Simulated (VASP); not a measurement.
A run of VASP 6.6.1 is set up as follows.

Contents of INCAR:

```
SYSTEM = Li7Cl8
PREC = Accurate ; ENCUT = 520
EDIFF = 1E-6 ; ISMEAR = 0
SIGMA = 0.05 ; LREAL = Auto
LASPH = .TRUE. ; NELM = 100
ALGO = Normal ; ISIF = 2
LWAVE = .FALSE. ; LCHARG = .FALSE.
GGA = PS ; IBRION = 2
NSW = 80 ; EDIFFG = -0.02
NELECT = 78.0 ; KPAR = 2
```

KPOINTS

```
regular mesh
0
G
  4 4 4
  0 0 0
```

POSCAR

```
Li7Cl8
1.0
    0.0000000000      5.0628218036     -5.0628218036
    5.0628218036      5.0628218036      0.0000000000
    5.0628218036      0.0000000000     -5.0628218036
Li Cl
7 8
Direct
    0.5000000000     -0.2500000000      0.0000000000
    1.0000000000      0.5000000000      0.0000000000
    1.0000000000      0.0000000000      0.0000000000
    0.5000000000      0.5000000000      0.5000000000
    0.5000000000      0.0000000000      0.5000000000
    1.0000000000      0.5000000000      0.5000000000
    1.0000000000      0.0000000000      0.5000000000
    0.2500000000      0.7500000000      0.2500000000
    0.2500000000      0.2500000000      0.2500000000
    0.7500000000      0.7500000000      0.2500000000
    0.7500000000      0.2500000000      0.2500000000
    0.2500000000      0.7500000000      0.7500000000
    0.2500000000      0.2500000000      0.7500000000
    0.7500000000      0.7500000000      0.7500000000
    0.7500000000      0.2500000000      0.7500000000
```

Potentials or basis: VASP PAW PBE potentials, release 64 (Li_sv, Cl).

Command:

```bash
$ cat potpaw_PBE.64/Li_sv/POTCAR potpaw_PBE.64/Cl/POTCAR > POTCAR
$ mpirun -np 2 vasp_std > vasp.out
```

(1) Predict the energy gained by relaxing.

## Answers

(1) 101.6 meV/atom.

Caveat: the cell carries a net charge on a neutralising background, which shifts energy and pressure; the cell differs from its parent crystal (atoms taken out).

The PBEsol relaxation behind this (15 atoms in its input) took 25 min of wall time on 2 MPI ranks of AMD EPYC 9R14 (Zen 4). The host was shared with other jobs, which can slow a run.
